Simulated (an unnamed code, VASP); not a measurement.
**SiTe in VASP and in the unnamed code**

Contents of INCAR:

```
PREC     = Accurate       # precision mode
ENCUT    = 600            # plane-wave cutoff, eV
EDIFF    = 1E-7           # SCF threshold, eV
ISMEAR   = 0              # smearing method
SIGMA    = 0.1            # smearing width, eV
LREAL    = F              # projectors in reciprocal space
LASPH    = T              # aspherical terms in the spheres
NELM     = 100            # most SCF steps
ALGO     = Normal         # electronic algorithm
ISIF     = 3              # what is computed and relaxed
LWAVE    = F              # write WAVECAR
LCHARG   = F              # write CHGCAR
GGA      = PE             # functional
IBRION   = 2              # ionic algorithm
NSW      = 80             # ionic steps
EDIFFG   = -0.025         # ionic threshold
```

Contents of KPOINTS:

```
regular mesh
0
Gamma
  4 2 1
```

POSCAR

```
SiTe
1.0
    1.8478008777     -3.2684163927     -0.0721046473
   -5.8801019712     -3.4628098463      0.0079289244
    0.1277452173     -0.1920340823    -12.3221031842
Si Te
4 4
Direct
    0.0091211042     -0.0000203170      0.1798468394
    0.5235271512      0.4986006135      0.1851403613
   -0.0078571817      0.0105119169      0.8132215831
    0.4896209635      0.4993876512      0.8221463927
    0.5024893086      0.8261822577      0.3104084966
    1.0199914528      0.3302362298      0.3069152219
    0.9712124437      0.6749432072      0.6887025460
    0.4918947578      0.1601584408      0.6936185590
```

Input for the unnamed code:

```yaml
crystal:
  lattice:
    - [1.8478008777, -3.2684163927, -0.0721046473]
    - [-5.8801019712, -3.4628098463, 0.0079289244]
    - [0.1277452173, -0.1920340823, -12.3221031842]
  atoms:
    - { symbol: Si, position: [0.0091211042, -2.0317e-05, 0.1798468394] }
    - { symbol: Si, position: [0.5235271512, 0.4986006135, 0.1851403613] }
    - { symbol: Si, position: [-0.0078571817, 0.0105119169, 0.8132215831] }
    - { symbol: Si, position: [0.4896209635, 0.4993876512, 0.8221463927] }
    - { symbol: Te, position: [0.5024893086, 0.8261822577, 0.3104084966] }
    - { symbol: Te, position: [1.0199914528, 0.3302362298, 0.3069152219] }
    - { symbol: Te, position: [0.9712124437, 0.6749432072, 0.688702546] }
    - { symbol: Te, position: [0.4918947578, 0.1601584408, 0.693618559] }
basis:
  ecutwfc: 420
kpoints:
  mp_grid: { grid: [4, 2, 1] }
hamiltonian:
  xc: pbe
scf:
  occupations: { method: gaussian, width: 0.1 }
  lower_state_search: "off"
output:
  forces: true
  stress: true
  eigenvalues: true
relax:
  adjacent_minimum: "off"
  f_tol: 0.025
  max_steps: 60
  cell: { stress_tol: 0.25 }
```

Change from the starting cell: cell x2, atoms moved at random (sigma 0.05 Å) and cell strained at random (1.5 %), then relaxed without symmetry.

Alike in both runs: task relaxation of cell and atoms; functional PBE; k mesh 4 × 2 × 1; occupations gaussian, width 0.1 eV; no spin polarisation.

|  | VASP | unnamed code |
| --- | --- | --- |
| version | VASP 6.6.1 | unnamed code |
| potentials or method | VASP PAW PBE potentials, release 64 (Si, Te), cutoff 600 eV | scalar-relativistic, plane waves, PAW |
| valence electrons in the cell | 40 | 80 |

```tsv
	VASP	unnamed code	unnamed code less VASP
gap on the k mesh at the Fermi level, each at its own relaxed structure (eV)	1.53	1.42	-0.111
relaxed volume (Å³/atom)	41.45	40.46	-0.995
relaxed cell length with the largest relative difference (Å)	12.926	12.517	-0.4085
```

VASP's potentials hold 40 valence electrons a cell and the unnamed code's 80, so a difference there can come from the potentials and not from the codes.

The k mesh is coarse, so the values compare programs but aren't converged. Spin-orbit coupling is off throughout.

Cost of the runs:

- unnamed code: 55 s of wall time on 1 thread of an Arm Neoverse N1, started by `dft run input.yaml --threads 1 --pin off --max-ram 2560MiB --backend cpu --events-out ev --progress --plain --runs-dir out`.

Each run was timed once on a shared host, so it is rough. The unnamed code's time covers its whole relaxation, of 4 steps. The unnamed code was a development build.
